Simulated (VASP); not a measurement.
# Sn3C5 (P-43m) in VASP: notebook

Runs on Sn3C5. Level: PBE. Tasks: single point, relaxation of cell and atoms.

Everything below comes from runs of VASP 6.6.1. Logs are shortened: lines on timing, memory, paths and dates and some standing lists are left out, and cuts for length are marked.

## 1. The cell of the first run

The structure is cubic, space group P-43m (No. 215). The conventional cell has a = 4.732 Å, b = 4.732 Å, c = 4.732 Å, α = 90.00°, β = 90.00°, γ = 90.00°. Within 2.9 Å of Sn (site symmetry -42m) lie 4 C at 2.23 Å. C (site symmetry 3m) has 1 C at 1.62 Å and 3 Sn at 2.23 Å within 2.3 Å. Within 2.2 Å of C (site symmetry -43m) lie 4 C at 1.62 Å.

The cell was generated, and may not be a known phase.

## 2. Single point, PBE

The input, INCAR:

```
SYSTEM = Sn3C5
PREC     = Accurate       ! precision mode
ENCUT    = 600            ! plane-wave cutoff, eV
EDIFF    = 1E-6           ! SCF threshold, eV
ISMEAR   = 0              ! smearing method
SIGMA    = 0.2            ! smearing width, eV
LREAL    = .FALSE.        ! projectors in reciprocal space
LASPH    = .TRUE.         ! aspherical terms in the spheres
NELM     = 120            ! most SCF steps
ALGO     = Normal         ! electronic algorithm
ISIF     = 2              ! what is computed and relaxed
LWAVE    = .FALSE.        ! write WAVECAR
LCHARG   = .FALSE.        ! write CHGCAR
GGA      = PE             ! functional
NBANDS   = 41             ! bands
GGA_COMPAT= .FALSE.
```

The input, KPOINTS:

```
Automatic mesh
0
G
  3 3 3
  0 0 0
```

The input, POSCAR:

```
Sn3C5
1.0
    4.7318752063      0.0000000000      0.0000000000
    0.0000000000      4.7318752063      0.0000000000
    0.0000000000      0.0000000000      4.7318752063
Sn C
3 5
Direct
    0.0000000000      0.5000000000      0.5000000000
    0.5000000000      0.0000000000      0.5000000000
    0.5000000000      0.5000000000      0.0000000000
    0.1982670034      0.1982670034      0.1982670034
    0.8017329966      0.8017329966      0.1982670034
    0.8017329966      0.1982670034      0.8017329966
    0.1982670034      0.8017329966      0.8017329966
    0.0000000000      0.0000000000      0.0000000000
```

Potentials or basis: VASP PAW PBE potentials, release 64 (Sn_d, C).

Started as:

```
$ cat potpaw_PBE.64/Sn_d/POTCAR potpaw_PBE.64/C/POTCAR > POTCAR
$ mpirun -np 1 vasp_std > vasp.out
```

OUTCAR:

```text
SYSTEM = Sn3C5
   PREC = Accurate
   ENCUT = 600
   EDIFF = 1E-6
   ISMEAR = 0
   LREAL = .FALSE.
   LASPH = .TRUE.
   NELM = 120
   ISIF = 2
   GGA = PE

 ion  position               nearest neighbor table
   1  0.000  0.500  0.500-   4 2.23   5 2.23   6 2.23   7 2.23   2 3.35   3 3.35   3 3.35   2 3.35
                             2 3.35   3 3.35   3 3.35   2 3.35
   2  0.500  0.000  0.500-   4 2.23   5 2.23   6 2.23   7 2.23   1 3.35   3 3.35   3 3.35   1 3.35
                             3 3.35   3 3.35   1 3.35   1 3.35
   3  0.500  0.500  0.000-   4 2.23   5 2.23   6 2.23   7 2.23   1 3.35   2 3.35   1 3.35   2 3.35
                             2 3.35   2 3.35   1 3.35   1 3.35
   4  0.198  0.198  0.198-   8 1.62   2 2.23   3 2.23   1 2.23
   5  0.802  0.802  0.198-   8 1.62   2 2.23   3 2.23   1 2.23
   6  0.802  0.198  0.802-   8 1.62   2 2.23   3 2.23   1 2.23
   7  0.198  0.802  0.802-   8 1.62   2 2.23   3 2.23   1 2.23
   8  0.000  0.000  0.000-   4 1.62   5 1.62   6 1.62   7 1.62

  LATTYP: Found a simple cubic cell.
 ALAT       =     4.7318752063

  Lattice vectors:

 A1 = (   4.7318752063,   0.0000000000,   0.0000000000)
 A2 = (   0.0000000000,   4.7318752063,   0.0000000000)
 A3 = (   0.0000000000,   0.0000000000,   4.7318752063)

Analysis of symmetry for initial positions (statically):
=====================================================================
 Subroutine PRICEL returns:
 Original cell was already a primitive cell.

 Routine SETGRP: Setting up the symmetry group for a
 simple cubic supercell.

 Subroutine GETGRP returns: Found 24 space group operations
 (whereof 24 operations were pure point group operations)
 out of a pool of 48 trial point group operations.

The static configuration has the point symmetry T_d .

Analysis of symmetry for dynamics (positions and initial velocities):
=====================================================================
 Subroutine PRICEL returns:
 Original cell was already a primitive cell.

 Routine SETGRP: Setting up the symmetry group for a
 simple cubic supercell.

 Subroutine GETGRP returns: Found 24 space group operations
 (whereof 24 operations were pure point group operations)
 out of a pool of 48 trial point group operations.

The dynamic configuration has the point symmetry T_d .

 Subroutine INISYM returns: Found 24 space group operations
 (whereof 24 operations are pure point group operations),
[... 90 lines left out ...]
   NSW    =      0    number of steps for IOM
   IBRION =     -1    ionic relax: 0-MD 1-quasi-New 2-CG
   NFREE  =      0    steps in history (QN), initial steepest desc. (CG)
   ISIF   =      2    stress and relaxation
   ISYM   =      2    0-nonsym 1-usesym 2-fastsym
   POTIM  = 0.5000    time-step for ionic-motion
   TEBEG  =    0.0;   TEEND  =   0.0 temperature during run
   PSTRESS=    0.0 pullay stress
   NELECT =      62.0000    total number of electrons
   NUPDOWN=      -1.0000    fix difference up-down
   EMIN   =  10.00;   EMAX   =-10.00  energy-range for DOS
   EFERMI =   0.00;   METHOD = LEGACY
   ISMEAR =     0;   SIGMA  =   0.20  broadening in eV -4-tet -1-fermi 0-gaus
   EFERMI_NEDOS =   21; number of points for ismear=-14 and -15
   IALGO  =     38    algorithm
   IMIX   =      4    mixing-type and parameters
     AMIX     =   0.40;   BMIX     =  1.00
     AMIX_MAG =   1.60;   BMIX_MAG =  1.00
  volume/ion in A,a.u.               =      13.24        89.37
  Fermi-wavevector in a.u.,A,eV,Ry     =   1.369322  2.587643 25.511489  1.875042
  Thomas-Fermi vector in A             =   2.495207
   LORBIT       =      0    0 simple, 1 ext, 2 COOP (PROOUT), +10 PAW based schemes
   GGA     = PE    functional components
   LHFCALC =     F    Hartree Fock is set to
   AEXX    =    0.0000 exact exchange contribution
   IVDW    =     0    specifies the selected vdW correction
   LEPSILON=     F    determine dielectric tensor
   LRPA    =     F    only Hartree local field effects (RPA)
 non-spin polarized calculation
 Gauss-broadening in eV      SIGMA  =   0.20
  energy-cutoff  :      600.00
  volume of cell :      105.95
 maximum number of plane-waves:      3575
 NGX is ok and might be reduce to    40

 number of electron      62.0000015 magnetization

 Free energy of the ion-electron system (eV)
  ---------------------------------------------------
  ext. energy  EPLUGINS =         0.00000000
  ---------------------------------------------------
  free energy    TOTEN  =       -47.66366640 eV

  energy without entropy =      -47.58194590  energy(sigma->0) =      -47.62280615

 E-fermi :   8.6241     XC(G=0): -11.3127

 val. band max:        8.6118623247   @ k =   0.3333   0.3333   0.0000
 cond. band min:       8.8492836570   @ k =   0.0000   0.0000   0.0000
 fundamental gap:      0.2374213324
 Fermi energy:         8.6240949213

 k-point     1 :       0.0000    0.0000    0.0000
  band No.  band energies     occupation
      1     -12.8984      2.00000
      2     -12.8984      2.00000
      3     -12.8984      2.00000
      4     -12.8708      2.00000
      5     -12.6968      2.00000
      6     -12.6968      2.00000
[... 165 lines left out ...]
     40      15.3872      0.00000
     41      16.6386      0.00000

------------------------ aborting loop because EDIFF is reached ----------------------------------------

  FORCE on cell =-STRESS in cart. coord.  units (eV):
  Direction    XX          YY          ZZ          XY          YZ          ZX
  --------------------------------------------------------------------------------------
  -------------------------------------------------------------------------------------
  Total       -0.1174134     -0.1174134     -0.1174134     -0.0000000     -0.0000000     -0.0000000
  in kB       -1.7755316     -1.7755316     -1.7755316     -0.0000000     -0.0000000     -0.0000000
  external PRESSURE =      -1.7755316 kB  Pullay stress =       0.0000000 kB

 VOLUME and BASIS-vectors are now :
 -----------------------------------------------------------------------------
  energy-cutoff  :      600.00
  volume of cell :      105.95
      direct lattice vectors                 reciprocal lattice vectors
     4.731875206  0.000000000  0.000000000     0.211332708  0.000000000  0.000000000
     0.000000000  4.731875206  0.000000000     0.000000000  0.211332708  0.000000000
     0.000000000  0.000000000  4.731875206     0.000000000  0.000000000  0.211332708

 POSITION                                       TOTAL-FORCE (eV/Angst)
 -----------------------------------------------------------------------------------
      0.00000      2.36594      2.36594         0.000000     -0.000000      0.000000
      2.36594      0.00000      2.36594        -0.000000     -0.000000      0.000000
      2.36594      2.36594      0.00000        -0.000000     -0.000000      0.000000
      0.93817      0.93817      0.93817         0.060901      0.060901      0.060901
      3.79370      3.79370      0.93817        -0.060901     -0.060901      0.060901
      3.79370      0.93817      3.79370        -0.060901      0.060901     -0.060901
      0.93817      3.79370      3.79370         0.060901     -0.060901     -0.060901
      0.00000      0.00000      0.00000         0.000000     -0.000000      0.000000
 -----------------------------------------------------------------------------------
    total drift:                                0.000000      0.000000     -0.000000

  FREE ENERGIE OF THE ION-ELECTRON SYSTEM (eV)
  ---------------------------------------------------
  free  energy   TOTEN  =       -47.6636664033 eV

  energy  without entropy=      -47.5819458968  energy(sigma->0) =      -47.62280615
```

Wall time 24 s (1 thread of Intel Xeon 8481C, shared host); peak memory 0.24 GiB.

Results:

| Item | Value |
| --- | --- |
| Free energy | -47.6637 eV |
| Pressure | -0.2 GPa |
| Largest force | 0.105 eV/Å |
| Band gap on the k mesh | zero (bands 31 and 32 overlap by 0.06 eV) |

Forces in eV/Å, atoms in the order of the input:
```
Sn   0.000  0.000  0.000
Sn   0.000  0.000  0.000
Sn   0.000  0.000  0.000
C    0.061  0.061  0.061
C   -0.061 -0.061  0.061
C   -0.061  0.061 -0.061
C    0.061 -0.061 -0.061
C    0.000  0.000  0.000
```

Caveat: the k points lie up to 0.44 Å⁻¹ apart; semilocal functionals underestimate gaps, and a narrow one can read as zero; spin-orbit coupling is left out, which moves the levels of the heavy elements.

## 3. Single point, PBE

This run uses another cell than the first one, of 13.19 Å³/atom.

The input, INCAR:

```
PREC = Accurate ; ENCUT = 600
EDIFF = 1E-6 ; ISMEAR = 0
SIGMA = 0.1 ; LREAL = F
LASPH = T ; NELM = 120
ALGO = Normal ; ISIF = 2
LWAVE = F ; LCHARG = F
GGA = PE ; NBANDS = 41
GGA_COMPAT = F
```

The input, KPOINTS:

```
regular mesh
0
Gamma
  4 4 4
```

The input, POSCAR:

```
Sn3C5
1.0
    4.7257272032      0.0000000000      0.0000000000
    0.0000000000      4.7257272032      0.0000000000
    0.0000000000      0.0000000000      4.7257272032
Sn C
3 5
Direct
    0.5000000000      0.0000000000      0.5000000000
    0.0000000000      0.5000000000      0.5000000000
    0.5000000000      0.5000000000      0.0000000000
    0.0000000000      0.0000000000      0.0000000000
    0.2015770674      0.7984229326      0.7984229326
    0.7984229326      0.2015770674      0.7984229326
    0.7984229326      0.7984229326      0.2015770674
    0.2015770674      0.2015770674      0.2015770674
```

Potentials or basis: VASP PAW PBE potentials, release 64 (Sn_d, C).

Started as:

```
$ cat potpaw_PBE.64/Sn_d/POTCAR potpaw_PBE.64/C/POTCAR > POTCAR
$ mpirun -np 1 vasp_std > vasp.out
```

It took 55 s on 1 thread of Intel Xeon 8481C, shared host; peak memory 0.25 GiB.

Results (log left out):

```yaml
Free_energy: -47.7336 eV
Pressure: -0.3 GPa
Largest_force: 0.077 eV/Å
Band_gap_on_the_k_mesh: zero (bands 31 and 32 overlap by 0.75 eV)
```

Forces on the atoms (eV/Å):
```
Sn   0.000  0.000  0.000
Sn   0.000  0.000  0.000
Sn   0.000  0.000  0.000
C    0.000  0.000  0.000
C    0.044 -0.044 -0.044
C   -0.044  0.044 -0.044
C   -0.044 -0.044  0.044
C    0.044  0.044  0.044
```

Levels at points of the mesh, in eV from the Fermi level:
```
           k point  band 29  band 30  band 31  band 32  band 33  band 34
(0.00, 0.00, 0.00)    -0.38    -0.38    -0.38     0.19     1.44     1.44
(0.50, 0.00, 0.00)    -2.66    -1.08    -1.08     0.84     2.54     3.31
(0.50, 0.50, 0.00)    -2.14    -1.56     0.08     0.81     1.71     4.04
(0.50, 0.50, 0.50)    -0.67    -0.67    -0.67    -0.67     2.15     2.15
```

Caveat: semilocal functionals underestimate gaps, and a narrow one can read as zero; spin-orbit coupling is left out, which moves the levels of the heavy elements.

## 4. Relaxation of cell and atoms, PBE

This run uses another cell than the first one, of 13.19 Å³/atom.

The input, INCAR:

```
PREC = Accurate ; ENCUT = 600
EDIFF = 1E-7 ; ISMEAR = 0
SIGMA = 0.1 ; LREAL = False
LASPH = True ; NELM = 120
ALGO = Normal ; ISIF = 3
LWAVE = False ; LCHARG = False
GGA = PE ; IBRION = 2
NSW = 100 ; EDIFFG = -0.01
GGA_COMPAT = False ; NELMIN = 4
```

The input, KPOINTS:

```
regular mesh
0
Gamma
  8 8 8
```

POSCAR is that of step 3.

Started as:

```
$ cat potpaw_PBE.64/Sn_d/POTCAR potpaw_PBE.64/C/POTCAR > POTCAR
$ mpirun -np 1 vasp_std > vasp.out
```

Run time: 7.5 min. Hardware: 1 thread of Oxide Virtual Turin-like, shared host; peak memory 0.29 GiB.

It converged, with:

```yaml
Free_energy: -47.7630 eV
Relaxed_volume: 13.17 Å³/atom
Relaxed_cell: a = 4.723 Å, b = 4.723 Å, c = 4.723 Å, α = 90.00°, β = 90.00°, γ = 90.00°
Space_group_after_relaxing_to_0.1_Å: P-43m (No. 215)
Energy_gained_by_relaxing: 0.0 meV/atom
Ionic_steps: 2
Pressure_after_relaxing: 0.1 GPa
Largest_force_after_relaxing: 0.008 eV/Å
Band_gap_on_the_k_mesh: zero (bands 31 and 32 overlap by 0.75 eV)
```

Forces in eV/Å, atoms in the order of the input:
```
Sn   0.000  0.000  0.000
Sn   0.000  0.000  0.000
Sn   0.000  0.000  0.000
C    0.000  0.000  0.000
C    0.005 -0.005 -0.005
C   -0.005  0.005 -0.005
C   -0.005 -0.005  0.005
C    0.005  0.005  0.005
```

The path:
| step | energy change (eV) | largest force (eV/Å) | pressure (GPa) | volume (Å³) |
| --- | --- | --- | --- | --- |
| 1 | 0.0000 | 0.0344 | -0.15 | 105.54 |
| 2 | -0.0002 | 0.0080 | 0.12 | 105.35 |

Final structure:
```xyz
8
Lattice="4.7230 0.0000 0.0000 0.0000 4.7230 0.0000 0.0000 0.0000 4.7230" Properties=species:S:1:pos:R:3 pbc="T T T"
Sn    2.3615    4.7230    2.3615
Sn    4.7230    2.3615    2.3615
Sn    2.3615    2.3615    0.0000
C     0.0000    4.7230    0.0000
C     0.9530    3.7700    3.7700
C     3.7700    0.9530    3.7700
C     3.7700    3.7700    0.9530
C     0.9530    0.9530    0.9530
```

Levels at points of the mesh, in eV from the Fermi level:
```
           k point  band 29  band 30  band 31  band 32  band 33  band 34
(0.00, 0.00, 0.00)    -0.26    -0.26    -0.26     0.32     1.57     1.57
(0.50, 0.00, 0.00)    -2.55    -0.97    -0.97     0.97     2.67     3.44
(0.50, 0.50, 0.00)    -2.03    -1.45     0.19     0.95     1.84     4.18
(0.50, 0.50, 0.50)    -0.56    -0.56    -0.56    -0.56     2.29     2.29
```

Caveat: semilocal functionals underestimate gaps, and a narrow one can read as zero; spin-orbit coupling is left out, which moves the levels of the heavy elements.

## 5. Overview

| task | cell | k mesh | smearing | gap on the mesh (eV) | pressure (GPa) | largest force (eV/Å) |
| --- | --- | --- | --- | --- | --- | --- |
| single point | a = 4.732 Å, 8 atoms, atomic positions A | 3 × 3 × 3 | gaussian 0.2 eV | none | -0.2 | 0.11 |
| single point | a = 4.726 Å, 8 atoms, atomic positions B | 4 × 4 × 4 | gaussian 0.1 eV | none | -0.3 | 0.08 |
| relaxation of cell and atoms | relaxed from a = 4.726 Å, 8 atoms, atomic positions B | 8 × 8 × 8 | gaussian 0.1 eV | none | 0.1 | 0.01 |

Alike in all rows: level PBE; potentials or basis VASP PAW PBE potentials, release 64 (Sn_d, C); no spin polarisation; cutoff (eV) 600.

Caveats: some runs use coarse meshes; semilocal functionals underestimate gaps, and a narrow one can read as zero; spin-orbit coupling is left out, which moves the levels of the heavy elements.

Total energies depend on the potentials used, so only differences within one code and one set of settings carry meaning.

The gap in the log of VASP goes by the Fermi energy; the results here count the filled bands.